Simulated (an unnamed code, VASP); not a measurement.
SnP5: VASP beside the unnamed code

INCAR

```
ALGO     = Normal         # electronic algorithm
EDIFF    = 1E-7           # SCF threshold, eV
EDIFFG   = -0.04          # ionic threshold
ENCUT    = 500            # plane-wave cutoff, eV
GGA      = PE             # functional
GGA_COMPAT= False        
IBRION   = 2              # ionic algorithm
ISIF     = 3              # what is computed and relaxed
ISMEAR   = 0              # smearing method
LASPH    = True           # aspherical terms in the spheres
LCHARG   = False          # write CHGCAR
LREAL    = False          # projectors in reciprocal space
LWAVE    = False          # write WAVECAR
NELM     = 120            # most SCF steps
NELMIN   = 4            
NSW      = 90             # ionic steps
PREC     = Accurate       # precision mode
SIGMA    = 0.1            # smearing width, eV
```

KPOINTS

```
k-points
0
Gamma
  4 4 4
```

The input POSCAR:

```
SnP5
1.0
    0.0000000000      4.0100521500      4.0100521500
    4.0100521500      0.0000000000      4.0100521500
    4.0100521500      4.0100521500      0.0000000000
Sn P
1 5
Direct
    0.0000000000      0.0000000000      0.0000000000
    0.6247520300      0.1257439000      0.6247520300
    0.2500000000      0.2500000000      0.2500000000
    0.1257439000      0.6247520300      0.6247520300
    0.6247520300      0.6247520300      0.6247520300
    0.6247520300      0.6247520300      0.1257439000
```

Input for the unnamed code:

```yaml
crystal:
  lattice:
    - [0.0, 4.01005215, 4.01005215]
    - [4.01005215, 0.0, 4.01005215]
    - [4.01005215, 4.01005215, 0.0]
  atoms:
    - { symbol: Sn, position: [0.0, 0.0, 0.0] }
    - { symbol: P, position: [0.62475203, 0.1257439, 0.62475203] }
    - { symbol: P, position: [0.25, 0.25, 0.25] }
    - { symbol: P, position: [0.1257439, 0.62475203, 0.62475203] }
    - { symbol: P, position: [0.62475203, 0.62475203, 0.62475203] }
    - { symbol: P, position: [0.62475203, 0.62475203, 0.1257439] }
basis:
  ecutwfc: 420
kpoints:
  mp_grid: { grid: [4, 4, 4] }
hamiltonian:
  xc: pbe
scf:
  occupations: { method: gaussian, width: 0.1 }
  lower_state_search: "off"
output:
  forces: true
  stress: true
  eigenvalues: true
relax:
  adjacent_minimum: "off"
  f_tol: 0.04
  max_steps: 70
  cell: { stress_tol: 0.4 }
```

Change from the starting cell: species swapped into the Be5Au type (F-43m, No. 216).

Alike in both runs: task relaxation of cell and atoms; functional PBE; k mesh 4 × 4 × 4; occupations gaussian, width 0.1 eV; no spin polarisation.

|  | VASP | unnamed code |
| --- | --- | --- |
| version | VASP 6.6.1 | unnamed code |
| potentials or method | VASP PAW PBE potentials, release 64 (Sn_d, P) | scalar-relativistic, plane waves, PAW |
| plane-wave cutoff (eV) | 500 | 420 |
| valence electrons in the cell | 39 | 39 |

VASP gave:

| Property | Result |
| --- | --- |
| gap on the k mesh at the Fermi level, each at its own relaxed structure (eV) | none |
| relaxed volume (Å³/atom) | 18.00 |
| relaxed length of the cell vector where the two differ most in proportion (Å) | 5.345 |

Task: What did the unnamed code give for the same quantities?

Result: gap on the k mesh at the Fermi level, each at its own relaxed structure (eV): none; relaxed volume (Å³/atom): 18.15; relaxed length of the cell vector where the two differ most in proportion (Å): 5.360.

A gap of «none» marks a metal or a gap that the smearing closes.

Noted on VASP's run: the volume moved by over 15 %.

How long it took:

|  | VASP | unnamed code |
| --- | --- | --- |
| wall time | not given | 55 s |
| run on | 1 core | 1 thread |
| processor | virtual AMD Turin | Intel Xeon at 2.5 GHz (Skylake/Cascade Lake) |
| launch command | `mpirun -np 1 vasp_std > vasp.out` | `dft run input.yaml --threads 1 --pin off --max-ram 2560MiB --backend cpu --events-out ev --progress --plain --runs-dir out` |

Each run was timed once on a host shared with other jobs, which can slow it. The unnamed code's time covers its whole relaxation, of 10 steps. The unnamed code was a development build. These times show the scale of the cost.
